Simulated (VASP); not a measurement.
# PbS (Pm-3m) in VASP: settings compared

PbS is run at these levels: LDA, PBE, RPBE+D3(BJ), PBEsol+D3(BJ); tasks: single point.

All numbers are computed with VASP 6.6.1; they aren't measurements. Logs are shortened: lines on timing, memory, paths and dates and some standing lists are left out, and cuts for length are marked.

### Step 1. The cell of the first run

The structure is cubic, space group Pm-3m (No. 221). The conventional cell has a = 3.654 Å, b = 3.654 Å, c = 3.654 Å, α = 90.00°, β = 90.00°, γ = 90.00°. Within 4.2 Å of Pb (site symmetry m-3m) lie 8 S at 3.16 Å and 6 Pb at 3.65 Å. Within 4.2 Å of S (site symmetry m-3m) lie 8 Pb at 3.16 Å and 6 S at 3.65 Å.

### Step 2. Single point, LDA

File INCAR:

```
  ALGO = Normal
  EDIFF = 1E-7
  ENCUT = 520
  ISIF = 2
  ISMEAR = 0
  LASPH = True
  LCHARG = False
  LREAL = False
  LWAVE = False
  NBANDS = 17
  NELM = 100
  PREC = Accurate
  SIGMA = 0.05
```

File KPOINTS:

```
k-points
0
Gamma
  7 7 7
```

File POSCAR:

```
PbS
1.0
    3.6536590000      0.0000000000      0.0000000000
    0.0000000000      3.6536590000      0.0000000000
    0.0000000000      0.0000000000      3.6536590000
Pb S
1 1
Direct
    0.0000000000      0.0000000000      0.0000000000
    0.5000000000      0.5000000000      0.5000000000
```

Potentials or basis: VASP PAW LDA potentials, release 64 (Pb_d, S).

Run with:

```console
> cat potpaw_LDA.64/Pb_d/POTCAR potpaw_LDA.64/S/POTCAR > POTCAR
> mpirun -np 1 vasp_std > vasp.out
```

OUTCAR:

```text
EDIFF = 1E-7
   ENCUT = 520
   ISIF = 2
   ISMEAR = 0
   LASPH = True
   LREAL = False
   NELM = 100
   PREC = Accurate

 ion  position               nearest neighbor table
   1  0.000  0.000  0.000-   2 3.16   2 3.16   2 3.16   2 3.16   2 3.16   2 3.16   2 3.16   2 3.16

   2  0.500  0.500  0.500-   1 3.16   1 3.16   1 3.16   1 3.16   1 3.16   1 3.16   1 3.16   1 3.16

  LATTYP: Found a simple cubic cell.
 ALAT       =     3.6536590000

  Lattice vectors:

 A1 = (   3.6536590000,   0.0000000000,   0.0000000000)
 A2 = (   0.0000000000,   3.6536590000,   0.0000000000)
 A3 = (   0.0000000000,   0.0000000000,   3.6536590000)

Analysis of symmetry for initial positions (statically):
=====================================================================
 Subroutine PRICEL returns:
 Original cell was already a primitive cell.

 Routine SETGRP: Setting up the symmetry group for a
 simple cubic supercell.

 Subroutine GETGRP returns: Found 48 space group operations
 (whereof 48 operations were pure point group operations)
 out of a pool of 48 trial point group operations.

The static configuration has the point symmetry O_h .

Analysis of symmetry for dynamics (positions and initial velocities):
=====================================================================
 Subroutine PRICEL returns:
 Original cell was already a primitive cell.

 Routine SETGRP: Setting up the symmetry group for a
 simple cubic supercell.

 Subroutine GETGRP returns: Found 48 space group operations
 (whereof 48 operations were pure point group operations)
 out of a pool of 48 trial point group operations.

The dynamic configuration has the point symmetry O_h .

 Subroutine INISYM returns: Found 48 space group operations
 (whereof 48 operations are pure point group operations),
 and found     1 'primitive' translations

----------------------------------------------------------------------------------------

                                     Primitive cell

  volume of cell :      48.7735

  direct lattice vectors                    reciprocal lattice vectors
     3.653659000  0.000000000  0.000000000     0.273698230  0.000000000  0.000000000
     0.000000000  3.653659000  0.000000000     0.000000000  0.273698230  0.000000000
     0.000000000  0.000000000  3.653659000     0.000000000  0.000000000  0.273698230

  length of vectors
     3.653659000  3.653659000  3.653659000     0.273698230  0.273698230  0.273698230

  position of ions in fractional coordinates (direct lattice)
     0.000000000  0.000000000  0.000000000
     0.500000000  0.500000000  0.500000000

  ion indices of the primitive-cell ions
   primitive index   ion index
                 1           1
                 2           2

----------------------------------------------------------------------------------------

 KPOINTS: k-points

Automatic generation of k-mesh.
 Grid dimensions read from file:
 generate k-points for:    7    7    7

 Generating k-lattice:

  Cartesian coordinates                     Fractional coordinates (reciprocal lattice)
     0.039099747  0.000000000  0.000000000     0.142857143  0.000000000  0.000000000
     0.000000000  0.039099747  0.000000000     0.000000000  0.142857143  0.000000000
     0.000000000  0.000000000  0.039099747     0.000000000  0.000000000  0.142857143

  Length of vectors
     0.039099747  0.039099747  0.039099747

  Shift w.r.t. Gamma in fractional coordinates (k-lattice)
     0.000000000  0.000000000  0.000000000

 Subroutine IBZKPT returns following result:
 ===========================================

 Found     20 irreducible k-points:

 Following reciprocal coordinates:
            Coordinates               Weight
  0.000000  0.000000  0.000000      1.000000
  0.142857  0.000000  0.000000      6.000000
  0.285714  0.000000  0.000000      6.000000
  0.428571  0.000000  0.000000      6.000000
  0.142857  0.142857  0.000000     12.000000
  0.285714  0.142857  0.000000     24.000000
[... 12 lines left out ...]
  0.428571  0.428571  0.285714     24.000000
  0.428571  0.428571  0.428571      8.000000
   k-points           NKPTS =     20   k-points in BZ     NKDIM =     20   number of bands    NBANDS=     17
   number of dos      NEDOS =    301   number of ions     NIONS =      2
   total plane-waves  NPLWV =  21952
   dimension x,y,z NGX =    28 NGY =   28 NGZ =   28
   dimension x,y,z NGXF=    56 NGYF=   56 NGZF=   56
   ions per type =               1   1
   NGX,Y,Z   is equivalent  to a cutoff of  12.74, 12.74, 12.74 a.u.
   NGXF,Y,Z  is equivalent  to a cutoff of  25.48, 25.48, 25.48 a.u.
 SYSTEM =  unknown system
   PREC   = accura    normal or accurate (medium, high low for compatibility)
   ISTART =      0    job   : 0-new  1-cont  2-samecut
   ICHARG =      2    charge: 1-file 2-atom 10-const
   ISPIN  =      1    spin polarized calculation?
   LNONCOLLINEAR =      F non collinear calculations
   LSORBIT =      F    spin-orbit coupling
   LASPH  =      T    aspherical Exc in radial PAW
   ENCUT  =  520.0 eV  38.22 Ry    6.18 a.u.   6.79  6.79  6.79*2*pi/ulx,y,z
   NELM   =    100;   NELMIN=  2; NELMDL= -5     # of ELM steps
   EDIFF  = 0.1E-06   stopping-criterion for ELM
   LREAL  =      F    real-space projection
   EDIFFG = 0.1E-05   stopping-criterion for IOM
   NSW    =      0    number of steps for IOM
   IBRION =     -1    ionic relax: 0-MD 1-quasi-New 2-CG
   NFREE  =      0    steps in history (QN), initial steepest desc. (CG)
   ISIF   =      2    stress and relaxation
   ISYM   =      2    0-nonsym 1-usesym 2-fastsym
   POTIM  = 0.5000    time-step for ionic-motion
   TEBEG  =    0.0;   TEEND  =   0.0 temperature during run
   PSTRESS=    0.0 pullay stress
   NELECT =      20.0000    total number of electrons
   NUPDOWN=      -1.0000    fix difference up-down
   EMIN   =  10.00;   EMAX   =-10.00  energy-range for DOS
   EFERMI =   0.00;   METHOD = LEGACY
   ISMEAR =     0;   SIGMA  =   0.05  broadening in eV -4-tet -1-fermi 0-gaus
   EFERMI_NEDOS =   21; number of points for ismear=-14 and -15
   IALGO  =     38    algorithm
   IMIX   =      4    mixing-type and parameters
     AMIX     =   0.40;   BMIX     =  1.00
     AMIX_MAG =   1.60;   BMIX_MAG =  1.00
  volume/ion in A,a.u.               =      24.39       164.57
  Fermi-wavevector in a.u.,A,eV,Ry     =   1.216252  2.298383 20.126668  1.479268
  Thomas-Fermi vector in A             =   2.351612
   LORBIT       =      0    0 simple, 1 ext, 2 COOP (PROOUT), +10 PAW based schemes
   GGA     = CA    functional components
   LHFCALC =     F    Hartree Fock is set to
   AEXX    =    0.0000 exact exchange contribution
   IVDW    =     0    specifies the selected vdW correction
   LEPSILON=     F    determine dielectric tensor
   LRPA    =     F    only Hartree local field effects (RPA)
 non-spin polarized calculation
 Gauss-broadening in eV      SIGMA  =   0.05
  energy-cutoff  :      520.00
  volume of cell :       48.77
 maximum number of plane-waves:      1357
 NGX is ok and might be reduce to    28
   NGX = 13   NGY = 13   NGZ = 13

 number of electron      19.9999995 magnetization

 Free energy of the ion-electron system (eV)
  ---------------------------------------------------
  ext. energy  EPLUGINS =         0.00000000
  ---------------------------------------------------
  free energy    TOTEN  =        -9.49444867 eV

  energy without entropy =       -9.49092126  energy(sigma->0) =       -9.49268497

 E-fermi :   5.7695     XC(G=0): -10.4802

 val. band max:        5.7633855784   @ k =   0.4286   0.4286   0.4286
 cond. band min:       6.6358830007   @ k =   0.4286   0.4286   0.4286
 fundamental gap:      0.8724974224
 Fermi energy:         5.7694547987

 k-point     1 :       0.0000    0.0000    0.0000
  band No.  band energies     occupation
      1     -10.9413      2.00000
      2     -10.9413      2.00000
      3     -10.7301      2.00000
      4     -10.7301      2.00000
      5     -10.7301      2.00000
      6      -7.2255      2.00000
[... 9 lines left out ...]
     16      18.5281      0.00000
     17      18.6769      0.00000

 k-point     2 :       0.1429    0.0000    0.0000
  band No.  band energies     occupation
      1     -10.9393      2.00000
      2     -10.9110      2.00000
      3     -10.7413      2.00000
      4     -10.7413      2.00000
      5     -10.7290      2.00000
      6      -7.0508      2.00000
[... 9 lines left out ...]
     16      18.4132      0.00000
     17      18.4260      0.00000

 k-point     3 :       0.2857    0.0000    0.0000
  band No.  band energies     occupation
      1     -10.9350      2.00000
      2     -10.8435      2.00000
      3     -10.7664      2.00000
      4     -10.7664      2.00000
      5     -10.7265      2.00000
      6      -6.5686      2.00000
[... 9 lines left out ...]
     16      16.5832      0.00000
     17      18.6568      0.00000

 k-point     4 :       0.4286    0.0000    0.0000
  band No.  band energies     occupation
      1     -10.9315      2.00000
      2     -10.7898      2.00000
      3     -10.7864      2.00000
      4     -10.7864      2.00000
      5     -10.7245      2.00000
      6      -6.0042      2.00000
[... 9 lines left out ...]
     16      18.2921      0.00000
     17      18.6401      0.00000
[... 263 lines left out ...]
      1     -10.8487      2.00000
      2     -10.8282      2.00000
      3     -10.8019      2.00000
      4     -10.7767      2.00000
      5     -10.7196      2.00000
      6      -5.2268      2.00000
[... 9 lines left out ...]
     16      16.8443      0.00000
     17      20.6340      0.00000

 k-point    19 :       0.4286    0.4286    0.2857
  band No.  band energies     occupation
      1     -10.8706      2.00000
      2     -10.8267      2.00000
      3     -10.8249      2.00000
      4     -10.7472      2.00000
      5     -10.6866      2.00000
      6      -5.0374      2.00000
[... 9 lines left out ...]
     16      17.7679      0.00000
     17      21.3312      0.00000

 k-point    20 :       0.4286    0.4286    0.4286
  band No.  band energies     occupation
      1     -10.8574      2.00000
      2     -10.8516      2.00000
      3     -10.8516      2.00000
      4     -10.6854      2.00000
      5     -10.6854      2.00000
      6      -4.9295      2.00000
[... 9 lines left out ...]
     16      18.6882      0.00000
     17      22.4063      0.00000

------------------------ aborting loop because EDIFF is reached ----------------------------------------

  FORCE on cell =-STRESS in cart. coord.  units (eV):
  Direction    XX          YY          ZZ          XY          YZ          ZX
  --------------------------------------------------------------------------------------
  -------------------------------------------------------------------------------------
  Total       -1.6027711     -1.6027711     -1.6027711      0.0000000     -0.0000000     -0.0000000
  in kB      -52.6499592    -52.6499592    -52.6499592      0.0000000     -0.0000000     -0.0000000
  external PRESSURE =     -52.6499592 kB  Pullay stress =       0.0000000 kB

 VOLUME and BASIS-vectors are now :
 -----------------------------------------------------------------------------
  energy-cutoff  :      520.00
  volume of cell :       48.77
      direct lattice vectors                 reciprocal lattice vectors
     3.653659000  0.000000000  0.000000000     0.273698230  0.000000000  0.000000000
     0.000000000  3.653659000  0.000000000     0.000000000  0.273698230  0.000000000
     0.000000000  0.000000000  3.653659000     0.000000000  0.000000000  0.273698230

 POSITION                                       TOTAL-FORCE (eV/Angst)
 -----------------------------------------------------------------------------------
      0.00000      0.00000      0.00000         0.000000      0.000000      0.000000
      1.82683      1.82683      1.82683         0.000000      0.000000      0.000000
 -----------------------------------------------------------------------------------
    total drift:                               -0.000000      0.000000      0.000000

  FREE ENERGIE OF THE ION-ELECTRON SYSTEM (eV)
  ---------------------------------------------------
  free  energy   TOTEN  =        -9.4944486699 eV

  energy  without entropy=       -9.4909212614  energy(sigma->0) =       -9.49268497
```

It took 6.3 s on 1 thread of Intel Xeon 6975P-C (Granite Rapids), shared host; peak memory 0.14 GiB.

What came out:

| Item | Value |
| --- | --- |
| Free energy | -9.4944 eV |
| Pressure | -5.3 GPa |

Levels at points of the mesh, in eV from the Fermi level:
| k point | band 8 | band 9 | band 10 | band 11 | band 12 | band 13 |
| --- | --- | --- | --- | --- | --- | --- |
| (0.00, 0.00, 0.00) | -1.48 | -1.48 | -1.48 | 5.54 | 5.54 | 6.52 |

Caveat: spin-orbit coupling is left out, which moves the levels of the heavy elements.

(Continued in part 2 of 2.)
